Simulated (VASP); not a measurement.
Set up this calculation in VASP 6.6.1, as the native input.

| Property | Result |
| --- | --- |
| Task | single point |
| Functional | PBEsol |
| Dispersion | D3(BJ) |
| Potentials or basis | VASP PAW PBE potentials, release 64 (P) |
| Cutoff | 400 eV |
| k mesh | 12 × 9 × 1 |
| Occupations | gaussian, width 0.04 eV |
| Spin | no spin polarisation |
| Dipole correction | yes |
| Further INCAR settings | ALGO = Normal; EDIFF = 1e-06; NBANDS = 18; NELMDL = -8 |

The structure of P lies in POSCAR:

```
P
1.0
    3.1806759268      0.0000000000      0.0000000000
    0.0000000000      4.4336694738      0.0000000000
    0.0000000000      0.0000000000     25.8832854534
P
4
Direct
    0.0000000000      0.5792333358      0.6404847586
    0.5000000000      0.9207666642      0.6404847586
    0.5000000000      0.0816714664      0.7232545368
    0.0000000000      0.4183285336      0.7232545368
```

The input as run:

INCAR

```
SYSTEM = P
PREC = Accurate
ENCUT = 400
EDIFF = 1E-6
ISMEAR = 0
SIGMA = 0.04
LREAL = .False.
LASPH = .True.
NELM = 120
ALGO = Normal
ISIF = 2
LWAVE = .False.
LCHARG = .False.
LDIPOL = .True.
IDIPOL = 3
DIPOL = 0.5 0.5 0.682
GGA = PS
IVDW = 12
NBANDS = 18
GGA_COMPAT = .False.
NELMDL = -8
```

KPOINTS

```
regular mesh
0
Gamma
  12 9 1
  0 0 0
```

Potentials or basis: VASP PAW PBE potentials, release 64 (P).

Launch:

```console
$ cat potpaw_PBE.64/P/POTCAR > POTCAR
$ mpirun -np 1 vasp_std > vasp.out
```

It gave:

* Largest force: 0.250 eV/Å
* Band gap on the k mesh: 0.44 eV (least direct gap 0.45 eV)
* Dispersion energy per atom: -0.179 eV

Caveat: the PAW data sets were made with another functional, which shifts forces and pressure a little.

It took 3.8 min on 1 thread of Intel(R) Xeon(R) Processor (Emerald Rapids), on a shared host, peak memory 0.4 GiB.
